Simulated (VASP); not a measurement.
# Ir (Fm-3m) in VASP: single point with PBEsol

Aim: the single point of Ir with PBEsol.

Program: VASP 6.6.1. These are calculated values, not measurements. Logs are shortened: lines on timing, memory, paths and dates and some standing lists are left out, and cuts for length are marked.

## (1) The cell of the first run

It takes space group Fm-3m (No. 225, cubic). The conventional cell has a = 3.830 Å, b = 3.830 Å, c = 3.830 Å, α = 90.00°, β = 90.00°, γ = 90.00°. Ir (site symmetry m-3m) has 12 Ir at 2.71 Å within 3.6 Å.

## (2) Single point, PBEsol

The input, INCAR:

```
ALGO     = Normal         # electronic algorithm
EDIFF    = 1E-6           # SCF threshold, eV
ENCUT    = 500            # plane-wave cutoff, eV
GGA      = PS             # functional
GGA_COMPAT= F            
ISIF     = 2              # what is computed and relaxed
ISMEAR   = -1             # smearing method
LASPH    = T              # aspherical terms in the spheres
LCHARG   = T              # write CHGCAR
LELF     = T              # ELF
LREAL    = F              # projectors in reciprocal space
LVHAR    = T            
LWAVE    = F              # write WAVECAR
NBANDS   = 10             # bands
NELM     = 120            # most SCF steps
PREC     = Accurate       # precision mode
SIGMA    = 0.05           # smearing width, eV
```

The input, KPOINTS:

```
k-points
0
Gamma
  18 18 18
```

The input, POSCAR:

```
Ir
1.0
    0.0000000000      1.9151812137      1.9151812137
    1.9151812137      0.0000000000      1.9151812137
    1.9151812137      1.9151812137      0.0000000000
Ir
1
Direct
    0.0000000000      0.0000000000      0.0000000000
```

Potentials or basis: VASP PAW PBE potentials, release 64 (Ir).

On the command line:

```sh
cat potpaw_PBE.64/Ir/POTCAR > POTCAR
mpirun -np 1 vasp_std > vasp.out
```

OUTCAR:

```text
EDIFF = 1E-6
   ENCUT = 500
   GGA = PS
   ISIF = 2
   ISMEAR = -1
   LASPH = T
   LREAL = F
   NELM = 120
   PREC = Accurate

 ion  position               nearest neighbor table
   1  0.000  0.000  0.000-

  LATTYP: Found a face centered cubic cell.
 ALAT       =     3.8303624274

  Lattice vectors:

 A1 = (   0.0000000000,   1.9151812137,   1.9151812137)
 A2 = (   1.9151812137,   0.0000000000,   1.9151812137)
 A3 = (   1.9151812137,   1.9151812137,   0.0000000000)

Analysis of symmetry for initial positions (statically):
=====================================================================
 Subroutine PRICEL returns:
 Original cell was already a primitive cell.

 Routine SETGRP: Setting up the symmetry group for a
 face centered cubic supercell.

 Subroutine GETGRP returns: Found 48 space group operations
 (whereof 48 operations were pure point group operations)
 out of a pool of 48 trial point group operations.

The static configuration has the point symmetry O_h .

Analysis of symmetry for dynamics (positions and initial velocities):
=====================================================================
 Subroutine PRICEL returns:
 Original cell was already a primitive cell.

 Routine SETGRP: Setting up the symmetry group for a
 face centered cubic supercell.

 Subroutine GETGRP returns: Found 48 space group operations
 (whereof 48 operations were pure point group operations)
 out of a pool of 48 trial point group operations.

The dynamic configuration has the point symmetry O_h .

 Subroutine INISYM returns: Found 48 space group operations
 (whereof 48 operations are pure point group operations),
 and found     1 'primitive' translations

----------------------------------------------------------------------------------------

                                     Primitive cell

  volume of cell :      14.0495

  direct lattice vectors                    reciprocal lattice vectors
     0.000000000  1.915181214  1.915181214    -0.261071901  0.261071901  0.261071901
     1.915181214  0.000000000  1.915181214     0.261071901 -0.261071901  0.261071901
     1.915181214  1.915181214  0.000000000     0.261071901  0.261071901 -0.261071901

  length of vectors
     2.708475247  2.708475247  2.708475247     0.452189797  0.452189797  0.452189797

  position of ions in fractional coordinates (direct lattice)
     0.000000000  0.000000000  0.000000000

  ion indices of the primitive-cell ions
   primitive index   ion index
                 1           1

----------------------------------------------------------------------------------------

 KPOINTS: k-points

Automatic generation of k-mesh.
 Grid dimensions read from file:
 generate k-points for:   18   18   18

 Generating k-lattice:

  Cartesian coordinates                     Fractional coordinates (reciprocal lattice)
    -0.014503994  0.014503994  0.014503994     0.055555556  0.000000000  0.000000000
     0.014503994 -0.014503994  0.014503994     0.000000000  0.055555556  0.000000000
     0.014503994  0.014503994 -0.014503994     0.000000000  0.000000000  0.055555556

  Length of vectors
     0.025121655  0.025121655  0.025121655

  Shift w.r.t. Gamma in fractional coordinates (k-lattice)
     0.000000000  0.000000000  0.000000000

 Subroutine IBZKPT returns following result:
 ===========================================

 Found    195 irreducible k-points:

 Following reciprocal coordinates:
            Coordinates               Weight
  0.000000  0.000000  0.000000      1.000000
  0.055556  0.000000  0.000000      8.000000
  0.111111  0.000000  0.000000      8.000000
  0.166667  0.000000  0.000000      8.000000
  0.222222  0.000000  0.000000      8.000000
  0.277778  0.000000  0.000000      8.000000
[... 16 lines left out ...]
 -0.277778  0.055556  0.000000     24.000000
 -0.222222  0.055556  0.000000     24.000000
 [... further k-points ...]
   k-points           NKPTS =    195   k-points in BZ     NKDIM =    195   number of bands    NBANDS=     10
   number of dos      NEDOS =    301   number of ions     NIONS =      1
   total plane-waves  NPLWV =   8000
   dimension x,y,z NGX =    20 NGY =   20 NGZ =   20
   dimension x,y,z NGXF=    40 NGYF=   40 NGZF=   40
   ions per type =               1
   NGX,Y,Z   is equivalent  to a cutoff of  12.28, 12.28, 12.28 a.u.
   NGXF,Y,Z  is equivalent  to a cutoff of  24.55, 24.55, 24.55 a.u.
 SYSTEM =  unknown system
   PREC   = accura    normal or accurate (medium, high low for compatibility)
   ISTART =      0    job   : 0-new  1-cont  2-samecut
   ICHARG =      2    charge: 1-file 2-atom 10-const
   ISPIN  =      1    spin polarized calculation?
   LNONCOLLINEAR =      F non collinear calculations
   LSORBIT =      F    spin-orbit coupling
   LASPH  =      T    aspherical Exc in radial PAW
   ENCUT  =  500.0 eV  36.75 Ry    6.06 a.u.   4.94  4.94  4.94*2*pi/ulx,y,z
   NELM   =    120;   NELMIN=  2; NELMDL= -5     # of ELM steps
   EDIFF  = 0.1E-05   stopping-criterion for ELM
   LREAL  =      F    real-space projection
   EDIFFG = 0.1E-04   stopping-criterion for IOM
   NSW    =      0    number of steps for IOM
   IBRION =     -1    ionic relax: 0-MD 1-quasi-New 2-CG
   NFREE  =      0    steps in history (QN), initial steepest desc. (CG)
   ISIF   =      2    stress and relaxation
   ISYM   =      2    0-nonsym 1-usesym 2-fastsym
   POTIM  = 0.5000    time-step for ionic-motion
   TEBEG  =    0.0;   TEEND  =   0.0 temperature during run
   PSTRESS=    0.0 pullay stress
   NELECT =       9.0000    total number of electrons
   NUPDOWN=      -1.0000    fix difference up-down
   EMIN   =  10.00;   EMAX   =-10.00  energy-range for DOS
   EFERMI =   0.00;   METHOD = LEGACY
   ISMEAR =    -1;   SIGMA  =   0.05  broadening in eV -4-tet -1-fermi 0-gaus
   EFERMI_NEDOS =   21; number of points for ismear=-14 and -15
   IALGO  =     38    algorithm
   IMIX   =      4    mixing-type and parameters
     AMIX     =   0.40;   BMIX     =  1.00
     AMIX_MAG =   1.60;   BMIX_MAG =  1.00
  volume/ion in A,a.u.               =      14.05        94.81
  Fermi-wavevector in a.u.,A,eV,Ry     =   1.411245  2.666867 27.097538  1.991613
  Thomas-Fermi vector in A             =   2.533116
   LORBIT       =      0    0 simple, 1 ext, 2 COOP (PROOUT), +10 PAW based schemes
   GGA     = PS    functional components
   LHFCALC =     F    Hartree Fock is set to
   AEXX    =    0.0000 exact exchange contribution
   IVDW    =     0    specifies the selected vdW correction
   LEPSILON=     F    determine dielectric tensor
   LRPA    =     F    only Hartree local field effects (RPA)
 non-spin polarized calculation
  energy-cutoff  :      500.00
  volume of cell :       14.05
 maximum number of plane-waves:       369
   NGX =  9   NGY =  9   NGZ =  9

 number of electron       9.0000000 magnetization

 Free energy of the ion-electron system (eV)
  ---------------------------------------------------
  ext. energy  EPLUGINS =         0.00000000
  ---------------------------------------------------
  free energy    TOTEN  =        -9.82483874 eV

  energy without entropy =       -9.81676059  energy(sigma->0) =       -9.82079967

 E-fermi :  10.4008     XC(G=0): -14.1423

 val. band max:       10.3976447011   @ k =   0.5000   0.2222   0.1111
 cond. band min:      10.4144051663   @ k =   0.3333   0.1111   0.0556
 fundamental gap:      0.0167604652
 Fermi energy:        10.4008040220

 k-point     1 :       0.0000    0.0000    0.0000
  band No.  band energies     occupation
      1      -0.8990      2.00000
      2       6.4224      2.00000
      3       6.4224      2.00000
      4       6.4224      2.00000
      5       9.1683      2.00000
      6       9.1683      2.00000
      7      24.6717      0.00000
      8      30.2871      0.00000
      9      30.2871      0.00000
     10      30.2871      0.00000

 k-point     2 :       0.0556    0.0000    0.0000
  band No.  band energies     occupation
      1      -0.7603      2.00000
      2       6.3471      2.00000
      3       6.4832      2.00000
      4       6.4832      2.00000
      5       9.1284      2.00000
      6       9.1284      2.00000
      7      24.9135      0.00000
      8      29.5338      0.00000
      9      30.5163      0.00000
     10      30.5163      0.00000

 k-point     3 :       0.1111    0.0000    0.0000
  band No.  band energies     occupation
      1      -0.3585      2.00000
      2       6.1539      2.00000
      3       6.6427      2.00000
      4       6.6427      2.00000
      5       9.0408      2.00000
      6       9.0408      2.00000
      7      25.5776      0.00000
      8      28.0684      0.00000
      9      31.1826      0.00000
     10      31.1826      0.00000

 k-point     4 :       0.1667    0.0000    0.0000
  band No.  band energies     occupation
      1       0.2573      2.00000
      2       5.9347      2.00000
      3       6.8222      2.00000
      4       6.8222      2.00000
      5       9.0060      2.00000
      6       9.0060      2.00000
      7      26.2618      0.00000
      8      26.7187      0.00000
      9      32.2230      0.00000
     10      32.2230      0.00000
[... 222 lines left out ...]
 k-point    22 :      -0.3333    0.0556    0.0000
  band No.  band energies     occupation
      1       2.1993      2.00000
      2       6.5209      2.00000
      3       6.6641      2.00000
      4       6.9261      2.00000
      5       9.9900      1.99946
      6      10.9050      0.00008
      7      21.1140      0.00000
      8      25.7037      0.00000
      9      31.1493      0.00000
     10      33.2308      0.00000

 k-point    23 :      -0.2778    0.0556    0.0000
  band No.  band energies     occupation
      1       1.9113      2.00000
      2       6.0871      2.00000
      3       6.7380      2.00000
      4       6.8481      2.00000
      5       9.3571      2.00000
      6      10.2874      1.81244
      7      22.9102      0.00000
      8      26.7235      0.00000
      9      32.2074      0.00000
     10      34.2081      0.00000

 k-point    24 :      -0.2222    0.0556    0.0000
  band No.  band energies     occupation
      1       1.3338      2.00000
      2       5.7424      2.00000
      3       6.8872      2.00000
      4       6.9811      2.00000
      5       8.8672      2.00000
      6       9.7409      2.00000
      7      24.5276      0.00000
      8      27.3593      0.00000
      9      32.4786      0.00000
     10      33.7025      0.00000

 [... further k-points ...]

------------------------ aborting loop because EDIFF is reached ----------------------------------------

  FORCE on cell =-STRESS in cart. coord.  units (eV):
  Direction    XX          YY          ZZ          XY          YZ          ZX
  --------------------------------------------------------------------------------------
  -------------------------------------------------------------------------------------
  Total        0.0845677      0.0845677      0.0845677      0.0000000      0.0000000      0.0000000
  in kB        9.6439586      9.6439586      9.6439586      0.0000000      0.0000000      0.0000000
  external PRESSURE =       9.6439586 kB  Pullay stress =       0.0000000 kB

 VOLUME and BASIS-vectors are now :
 -----------------------------------------------------------------------------
  energy-cutoff  :      500.00
  volume of cell :       14.05
      direct lattice vectors                 reciprocal lattice vectors
     0.000000000  1.915181214  1.915181214    -0.261071901  0.261071901  0.261071901
     1.915181214  0.000000000  1.915181214     0.261071901 -0.261071901  0.261071901
     1.915181214  1.915181214  0.000000000     0.261071901  0.261071901 -0.261071901

 POSITION                                       TOTAL-FORCE (eV/Angst)
 -----------------------------------------------------------------------------------
      0.00000      0.00000      0.00000         0.000000      0.000000     -0.000000
 -----------------------------------------------------------------------------------
    total drift:                                0.000000      0.000000      0.000000

  FREE ENERGIE OF THE ION-ELECTRON SYSTEM (eV)
  ---------------------------------------------------
  free  energy   TOTEN  =        -9.8248387441 eV

  energy  without entropy=       -9.8167605923  energy(sigma->0) =       -9.82079967
```

Wall time 21 s (1 thread of Intel Xeon (Emerald Rapids), shared host); peak memory 0.15 GiB.

Results:

| Item | Value |
| --- | --- |
| Free energy | -9.8248 eV |
| Pressure | 1.0 GPa |
| Band gap on the k mesh | zero (an odd number of electrons rules out a gap without spin polarisation) |

Caveat: the PAW data sets were made with another functional, which shifts forces and pressure a little; spin-orbit coupling is left out, which moves the levels of the heavy elements.
